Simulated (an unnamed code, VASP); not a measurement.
**One calculation of Pd, two programs**

```
Pd
1.0
     0.00000    1.92114    1.92114
     1.92114    0.00000    1.92114
     1.92114    1.92114    0.00000
Pd
1
Direct
  0.00000 0.00000 0.00000
```

Alike in both runs: task single point; functional LDA; k mesh 23 × 23 × 23; occupations fermi-dirac, width 0.1 eV; no spin polarisation.

|  | VASP | unnamed code |
| --- | --- | --- |
| version | VASP 6.6.1 | unnamed code |
| potentials or method | VASP PAW LDA potentials, release 64 (Pd), cutoff 520 eV | plane waves (420 eV) with PAW, scalar-relativistic |
| valence electrons in the cell | 10 | 18 |

VASP gave:

| Property | Result |
| --- | --- |
| pressure (GPa) | 0.1 |

Q: Which values does the unnamed code return?

A: Pressure (GPa): -0.2.

LDA's correlation is that of Perdew and Zunger in VASP and of Perdew and Wang (1992) in the unnamed code. VASP's potentials hold 10 valence electrons a cell and the unnamed code's 18, so a difference there can come from the potentials and not from the codes.
